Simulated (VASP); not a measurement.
Write the native input for VASP 6.6.1 that does the following.

| Property | Result |
| --- | --- |
| Task | single point |
| Functional | PBEsol |
| Potentials or basis | VASP PAW PBE potentials, release 64 (Zn, Al, O) |
| Cutoff | 520 eV |
| k mesh | 1 × 1 × 1, shifted |
| Occupations | fermi-dirac, width 0.05 eV |
| Spin | no spin polarisation |
| Dipole correction | no |
| Further INCAR settings | LREAL = Auto; ALGO = Normal; EDIFF = 1e-06; NBANDS = 205; ISYM = 0 |

The structure of Al16Zn8O33 (a cell with a defect) lies in POSCAR:

```
Al16Zn8O33
1.0
    8.0908070000      0.0000000000      0.0000000000
    0.0000000000      8.0908070000      0.0000000000
    0.0000000000      0.0000000000      8.0908070000
Zn Al O
8 16 33
Direct
    0.8528750000      0.3437990000      0.4064330000
    0.3717890000      0.8703380000      0.3744960000
    0.3718450000      0.3756400000      0.8797560000
    0.1255400000      0.1328160000      0.1273600000
    0.8674950000      0.8772560000      0.8727730000
    0.6281680000      0.6244090000      0.1260320000
    0.6235080000      0.1191730000      0.6315530000
    0.1256050000      0.6232730000      0.6178660000
    0.4974390000      0.9982800000      0.0033130000
    0.7469740000      0.2516000000      0.9987340000
    0.7462920000      0.0026640000      0.2513990000
    0.9932090000      0.5062690000      0.9861110000
    0.2468660000      0.7483690000      0.0020030000
    0.0013000000      0.9958300000      0.5049890000
    0.5011870000      0.4975050000      0.5047110000
    0.2550130000      0.2444610000      0.5059400000
    0.2609580000      0.4937420000      0.2566640000
    0.5012550000      0.2457470000      0.2529360000
    0.7468930000      0.7516380000      0.4987110000
    0.2487940000      0.9955050000      0.7549400000
    0.7462510000      0.4990310000      0.7477120000
    0.9932920000      0.7643430000      0.2441350000
    0.0013450000      0.2455010000      0.7545900000
    0.4973950000      0.7471100000      0.7521170000
    0.5116200000      0.0112330000      0.2383610000
    0.7331070000      0.2346970000      0.2360750000
    0.5121300000      0.2355250000      0.0157200000
    0.7332590000      0.0158230000      0.0144400000
    0.9407390000      0.5451260000      0.2054950000
    0.2261470000      0.7279000000      0.2398520000
    0.0135110000      0.7446750000      0.0058290000
    0.2262710000      0.5104430000      0.0223960000
    0.0148370000      0.0094140000      0.7411110000
    0.2377770000      0.2317940000      0.7420590000
    0.0181900000      0.2252180000      0.5253220000
    0.2379520000      0.0082990000      0.5185030000
    0.2745300000      0.2545030000      0.2702370000
    0.4903390000      0.4842210000      0.2660870000
    0.4920470000      0.2603040000      0.4900970000
    0.2745340000      0.4801610000      0.4960540000
    0.5116120000      0.5123020000      0.7392570000
    0.7330190000      0.7358050000      0.7344800000
    0.5120600000      0.7347270000      0.5149350000
    0.7332320000      0.5142700000      0.5155720000
    0.7548150000      0.7753650000      0.2637320000
    0.9848780000      0.9925260000      0.2653380000
    0.9830290000      0.7627890000      0.4824520000
    0.7645490000      0.9876800000      0.4890800000
    0.7647530000      0.2615170000      0.7627210000
    0.9848980000      0.4850130000      0.7578220000
    0.9830890000      0.2678330000      0.9875730000
    0.7547360000      0.4864980000      0.9749580000
    0.2624750000      0.7595040000      0.7658980000
    0.4842510000      0.9822770000      0.7680540000
    0.4823220000      0.7607240000      0.9896040000
    0.2623230000      0.9845690000      0.9910380000
    0.0457250000      0.4452960000      0.3051470000
```

One way to write it, as run:

INCAR

```
ALGO = Normal
EDIFF = 1E-6
ENCUT = 520
GGA = PS
GGA_COMPAT = F
ISIF = 2
ISMEAR = -1
ISYM = 0
LASPH = T
LCHARG = F
LREAL = Auto
LWAVE = F
NBANDS = 205
NELM = 120
PREC = Accurate
SIGMA = 0.05
```

KPOINTS

```
Automatic mesh
0
Gamma
  1 1 1
  0.25 0.25 0.25
```

Potentials or basis: VASP PAW PBE potentials, release 64 (Zn, Al, O).

Command:

```console
$ cat potpaw_PBE.64/Zn/POTCAR potpaw_PBE.64/Al/POTCAR potpaw_PBE.64/O/POTCAR > POTCAR
$ mpirun -np 1 vasp_std > vasp.out
```

It gave:

```
Pressure               : 4.1 GPa
Largest force          : 0.256 eV/Å
Band gap on the k mesh : 4.37 eV
```

Caveat: the PAW data sets were made with another functional, which shifts forces and pressure a little.

It took 21 min on 1 thread of Oxide Virtual Turin-like Processor, on a shared host, peak memory 0.63 GiB.
